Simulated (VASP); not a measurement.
# InGaO (P6_3/mmc) in VASP: relaxation of cell and atoms with PBE

Aim: the relaxation of cell and atoms of InGaO with PBE.

Program: VASP 6.6.1. These are calculated values, not measurements. Logs are shortened: lines on timing, memory, paths and dates and some standing lists are left out, and cuts for length are marked.

**1. The cell of the first run**

The structure is hexagonal, space group P6_3/mmc (No. 194). The conventional cell has a = 3.691 Å, b = 3.691 Å, c = 10.767 Å, α = 90.00°, β = 90.00°, γ = 120.00°. Within 2.8 Å of In (site symmetry -6m2) lie 3 O at 2.13 Å. Within 4.5 Å of Ga (site symmetry -3m) lie 6 In at 3.43 Å and 6 O at 3.43 Å and 6 Ga at 3.69 Å. O (site symmetry -6m2) has 3 In at 2.13 Å within 2.8 Å.

The cell was generated, and may not be a known phase.

**2. Relaxation of cell and atoms, PBE**

Input file INCAR:

```
SYSTEM = InGaO
ALGO     = Normal         ! electronic algorithm
EDIFF    = 1E-6           ! SCF threshold, eV
EDIFFG   = -0.01          ! ionic threshold
ENCUT    = 600            ! plane-wave cutoff, eV
GGA      = PE             ! functional
IBRION   = 2              ! ionic algorithm
ISIF     = 3              ! what is computed and relaxed
ISMEAR   = 0              ! smearing method
LASPH    = .TRUE.         ! aspherical terms in the spheres
LCHARG   = .FALSE.        ! write CHGCAR
LREAL    = .FALSE.        ! projectors in reciprocal space
LWAVE    = .FALSE.        ! write WAVECAR
NELM     = 100            ! most SCF steps
NSW      = 100            ! ionic steps
PREC     = Accurate       ! precision mode
SIGMA    = 0.1            ! smearing width, eV
```

Input file KPOINTS:

```
k-points
0
G
  12 12 4
  0 0 0
```

Input file POSCAR:

```
InGaO
1.0
    3.6906142905      0.0000000000      0.0000000000
   -1.8453071453      3.1961657312      0.0000000000
    0.0000000000      0.0000000000     10.7669616267
In Ga O
2 2 2
Direct
    0.3333333333      0.6666666667      0.7500000000
    0.6666666667      0.3333333333      0.2500000000
    0.0000000000      0.0000000000      0.5000000000
    0.0000000000      0.0000000000      0.0000000000
    0.3333333333      0.6666666667      0.2500000000
    0.6666666667      0.3333333333      0.7500000000
```

Potentials or basis: VASP PAW PBE potentials, release 64 (In_d, Ga_d, O).

On the command line:

```console
$ cat potpaw_PBE.64/In_d/POTCAR potpaw_PBE.64/Ga_d/POTCAR potpaw_PBE.64/O/POTCAR > POTCAR
$ mpirun -np 1 vasp_std > vasp.out
```

OUTCAR:

```text
SYSTEM = InGaO
   EDIFF = 1E-6
   EDIFFG = -0.01
   ENCUT = 600
   GGA = PE
   IBRION = 2
   ISIF = 3
   ISMEAR = 0
   LASPH = .TRUE.
   LREAL = .FALSE.
   NELM = 100
   NSW = 100
   PREC = Accurate

 ion  position               nearest neighbor table
   1  0.333  0.667  0.750-   6 2.13   6 2.13   6 2.13   3 3.43   4 3.43   4 3.43   3 3.43   4 3.43
                             3 3.43
   2  0.667  0.333  0.250-   5 2.13   5 2.13   5 2.13   3 3.43   4 3.43   3 3.43   4 3.43   3 3.43
                             4 3.43
   3  0.000  0.000  0.500-   1 3.43   2 3.43   2 3.43   1 3.43   2 3.43   1 3.43
   4  0.000  0.000  0.000-   1 3.43   2 3.43   2 3.43   1 3.43   2 3.43   1 3.43
   5  0.333  0.667  0.250-   2 2.13   2 2.13   2 2.13
   6  0.667  0.333  0.750-   1 2.13   1 2.13   1 2.13

  LATTYP: Found a hexagonal cell.
 ALAT       =     3.6906142905
 C/A-ratio  =     2.9173901089

  Lattice vectors:

 A1 = (   3.6906142905,   0.0000000000,   0.0000000000)
 A2 = (  -1.8453071453,   3.1961657312,   0.0000000000)
 A3 = (   0.0000000000,   0.0000000000,  10.7669616267)

Analysis of symmetry for initial positions (statically):
=====================================================================
 Subroutine PRICEL returns:
 Original cell was already a primitive cell.

 Routine SETGRP: Setting up the symmetry group for a
 hexagonal supercell.

 Subroutine GETGRP returns: Found 24 space group operations
 (whereof 12 operations were pure point group operations)
 out of a pool of 24 trial point group operations.

The static configuration has the point symmetry D_3d.
 The point group associated with its full space group is D_6h.

Analysis of symmetry for dynamics (positions and initial velocities):
=====================================================================
 Subroutine PRICEL returns:
 Original cell was already a primitive cell.

 Routine SETGRP: Setting up the symmetry group for a
 hexagonal supercell.

 Subroutine GETGRP returns: Found 24 space group operations
 (whereof 12 operations were pure point group operations)
 out of a pool of 24 trial point group operations.

The dynamic configuration has the point symmetry D_3d.
 The point group associated with its full space group is D_6h.

 Subroutine INISYM returns: Found 24 space group operations
 (whereof 12 operations are pure point group operations),
 and found     1 'primitive' translations

[... 108 lines left out ...]
   ISIF   =      3    stress and relaxation
   ISYM   =      2    0-nonsym 1-usesym 2-fastsym
   POTIM  = 0.5000    time-step for ionic-motion
   TEBEG  =    0.0;   TEEND  =   0.0 temperature during run
   PSTRESS=    0.0 pullay stress
   NELECT =      64.0000    total number of electrons
   NUPDOWN=      -1.0000    fix difference up-down
   EMIN   =  10.00;   EMAX   =-10.00  energy-range for DOS
   EFERMI =   0.00;   METHOD = LEGACY
   ISMEAR =     0;   SIGMA  =   0.10  broadening in eV -4-tet -1-fermi 0-gaus
   EFERMI_NEDOS =   21; number of points for ismear=-14 and -15
   IALGO  =     38    algorithm
   IMIX   =      4    mixing-type and parameters
     AMIX     =   0.40;   BMIX     =  1.00
     AMIX_MAG =   1.60;   BMIX_MAG =  1.00
  volume/ion in A,a.u.               =      21.17       142.85
  Fermi-wavevector in a.u.,A,eV,Ry     =   1.302750  2.461841 23.091234  1.697158
  Thomas-Fermi vector in A             =   2.433798
   LORBIT       =      0    0 simple, 1 ext, 2 COOP (PROOUT), +10 PAW based schemes
   GGA     = PE    functional components
   LHFCALC =     F    Hartree Fock is set to
   AEXX    =    0.0000 exact exchange contribution
   IVDW    =     0    specifies the selected vdW correction
   LEPSILON=     F    determine dielectric tensor
   LRPA    =     F    only Hartree local field effects (RPA)
 conjugate gradient relaxation of ions
 non-spin polarized calculation
 Gauss-broadening in eV      SIGMA  =   0.10
  energy-cutoff  :      600.00
  volume of cell :      127.01
 maximum number of plane-waves:      4292
 NGX is ok and might be reduce to    30
   NGX = 15   NGY = 15   NGZ = 43

--------------------------------------- Ionic step        1  -------------------------------------------

 number of electron      64.0000034 magnetization

 Free energy of the ion-electron system (eV)
  ---------------------------------------------------
  ext. energy  EPLUGINS =         0.00000000
  ---------------------------------------------------
  free energy    TOTEN  =       -23.09715525 eV

  energy without entropy =      -23.08647903  energy(sigma->0) =      -23.09181714

------------------------ aborting loop because EDIFF is reached ----------------------------------------

  FORCE on cell =-STRESS in cart. coord.  units (eV):
  Direction    XX          YY          ZZ          XY          YZ          ZX
  --------------------------------------------------------------------------------------
  -------------------------------------------------------------------------------------
  Total        0.1733604      0.1733604     -0.0600800     -0.0000000      0.0000000      0.0000000
  in kB        2.1869525      2.1869525     -0.7579127     -0.0000000      0.0000000      0.0000000
  external PRESSURE =       1.2053308 kB  Pullay stress =       0.0000000 kB
[... 187 lines left out ...]
--------------------------------------- Ionic step        6  -------------------------------------------

 number of electron      64.0000041 magnetization

 Free energy of the ion-electron system (eV)
  ---------------------------------------------------
  ext. energy  EPLUGINS =         0.00000000
  ---------------------------------------------------
  free energy    TOTEN  =       -23.09752933 eV

  energy without entropy =      -23.08702689  energy(sigma->0) =      -23.09227811

 E-fermi :   4.6802     XC(G=0):  -9.6818

 val. band max:        4.6634013253   @ k =   0.2500   0.1667   0.0000
 cond. band min:       4.6922888381   @ k =   0.3333  -0.0000   0.2500
 fundamental gap:      0.0288875128
 Fermi energy:         4.6801973329

 k-point     1 :       0.0000    0.0000    0.0000
  band No.  band energies     occupation
      1     -14.5768      2.00000
      2     -14.5724      2.00000
      3     -10.3201      2.00000
      4     -10.3199      2.00000
      5     -10.3015      2.00000
      6     -10.3015      2.00000
[... 973 lines left out ...]
     37       8.5636      0.00000
     38       8.6576      0.00000

 [... further k-points ...]

------------------------ aborting loop because EDIFF is reached ----------------------------------------

  FORCE on cell =-STRESS in cart. coord.  units (eV):
  Direction    XX          YY          ZZ          XY          YZ          ZX
  --------------------------------------------------------------------------------------
  -------------------------------------------------------------------------------------
  Total       -0.0506045     -0.0506045     -0.0321727      0.0000000      0.0000000      0.0000000
  in kB       -0.6389665     -0.6389665     -0.4062351      0.0000000      0.0000000      0.0000000
  external PRESSURE =      -0.5613894 kB  Pullay stress =       0.0000000 kB
[... 21 lines left out ...]
  FREE ENERGIE OF THE ION-ELECTRON SYSTEM (eV)
  ---------------------------------------------------
  free  energy   TOTEN  =       -23.0975293343 eV

  energy  without entropy=      -23.0870268884  energy(sigma->0) =      -23.09227811

 reached required accuracy - stopping structural energy minimisation
```

OSZICAR:

```text
N       E                     dE             d eps       ncg     rms          rms(c)
DAV:   1     0.705335640372E+03    0.70534E+03   -0.33535E+04  4474   0.276E+03
[... 47 lines left out ...]
DAV:   2    -0.230995951153E+02    0.69155E-02   -0.19354E-02  5204   0.145E+00    0.275E-01
DAV:   3    -0.230980617124E+02    0.15334E-02   -0.25536E-03  5658   0.632E-01    0.141E-01
DAV:   4    -0.230975262500E+02    0.53546E-03   -0.92700E-04  6604   0.309E-01    0.360E-02
DAV:   5    -0.230975293799E+02   -0.31299E-05   -0.22851E-04  5366   0.151E-01    0.263E-02
DAV:   6    -0.230975309011E+02   -0.15213E-05   -0.30139E-05  5944   0.445E-02    0.133E-02
DAV:   7    -0.230975293004E+02    0.16008E-05   -0.54670E-06  4074   0.194E-02    0.270E-03
DAV:   8    -0.230975293343E+02   -0.33908E-07   -0.11844E-06  2704   0.974E-03
   6 F= -.23097529E+02 E0= -.23092278E+02  d E =-.195644E-03
```

It took 35 min on 1 thread of AMD EPYC 7R13, shared host; peak memory 0.47 GiB.

What came out:

```
Free energy                           : -23.0975 eV
Relaxed volume                        : 21.15 Å³/atom
Relaxed cell                          : a = 3.698 Å, b = 3.698 Å, c = 10.715 Å, α = 90.00°, β = 90.00°, γ = 120.00°
Space group after relaxing (to 0.1 Å) : P6_3/mmc (No. 194)
Energy gained by relaxing             : 0.1 meV/atom
Ionic steps                           : 6
Pressure after relaxing               : -0.1 GPa
Band gap on the k mesh                : zero (bands 32 and 33 overlap by 0.51 eV)
```

Step by step:
```tsv
step	energy change (eV)	largest force (eV/Å)	pressure (GPa)	volume (Å³)
1	0.0000	0.0000	0.12	127.01
2	-0.0002	0.0000	-0.09	127.30
3	-0.0002	0.0000	-0.04	127.24
4	-0.0002	0.0000	-0.07	127.26
5	-0.0003	0.0000	-0.09	127.17
6	-0.0004	0.0000	-0.06	126.89
```

Final structure:
```xyz
6
Lattice="3.6978 0.0000 0.0000 -1.8489 3.2024 0.0000 0.0000 0.0000 10.7154" Properties=species:S:1:pos:R:3 pbc="T T T"
In    0.0000    2.1349    8.0365
In    1.8489    1.0675    2.6788
Ga    3.6978    0.0000    5.3577
Ga    3.6978    0.0000    0.0000
O     0.0000    2.1349    2.6788
O     1.8489    1.0675    8.0365
```

Levels at points of the mesh, in eV from the Fermi level:
| k point | band 28 | band 29 | band 30 | band 31 | band 32 | band 33 | band 34 | band 35 | band 36 | band 37 |
| --- | --- | --- | --- | --- | --- | --- | --- | --- | --- | --- |
| (0.00, 0.00, 0.00) | -3.56 | -3.56 | -3.56 | -2.93 | -1.30 | 0.60 | 4.29 | 5.04 | 5.04 | 5.55 |
| (0.50, 0.00, 0.00) | -4.11 | -3.80 | -3.28 | -1.63 | -1.13 | 0.66 | 1.12 | 1.53 | 2.62 | 2.69 |
| (0.00, 0.00, 0.50) | -3.56 | -3.56 | -3.56 | -2.19 | -2.19 | 2.11 | 2.11 | 5.26 | 5.26 | 5.26 |
| (0.50, 0.00, 0.50) | -4.42 | -3.58 | -3.58 | -1.18 | -1.18 | 0.52 | 0.52 | 1.91 | 1.91 | 3.69 |

Caveat: spin-orbit coupling is left out, which moves the levels of the heavy elements.

The gap in the log of VASP goes by the Fermi energy; the results here count the filled bands.